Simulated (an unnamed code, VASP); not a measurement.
## One calculation of SrTiO3, two programs

```
Sr O Ti
1.0
     4.07403    0.00000    0.00000
     0.00000    4.07403    0.00000
     0.00000    0.00000    3.86013
Sr O Ti
1 3 1
Direct
  0.00000 0.00000 0.00000
  0.50000 0.50000 0.00000
  0.00000 0.50000 0.50000
  0.50000 0.00000 0.50000
  0.50000 0.50000 0.50000
```

Alike in both runs: task single point; functional r2SCAN; k mesh 8 × 8 × 8; occupations gaussian, width 0.02 eV; no spin polarisation.

|  | VASP | unnamed code |
| --- | --- | --- |
| version | VASP 6.6.1 | unnamed code |
| potentials or method | VASP PAW PBE potentials, release 64 (Sr_sv, O, Ti_sv) | scalar-relativistic, plane waves, PAW |
| plane-wave cutoff (eV) | 660 | 500 |
| valence electrons in the cell | 40 | 40 |

```csv
,VASP,unnamed code,unnamed code less VASP
gap on the k mesh at the Fermi level (eV),2.04,2.04,-0.007
least direct gap on the mesh (eV),2.46,2.43,-0.027
pressure (GPa),-10.4,-10.8,-0.47
```

VASP's potentials were made for PBE, not for r2SCAN.

Cost of the runs:

|  | VASP | unnamed code |
| --- | --- | --- |
| wall time | not given | 4.8 s |
| run on | 1 core | 4 threads |
| processor | virtual AMD Turin | AMD EPYC 7R13 (Zen 3) |
| launch command | `mpirun -np 1 vasp_std > vasp.out` | `dft run input.yaml --threads 4 --pin off --max-ram 46080MiB --backend cpu --events-out ev --progress --plain --runs-dir out` |

Each time is that of a single run on a shared host, so it is rough. A run may also have computed things that aren't shown. The unnamed code was a development build.
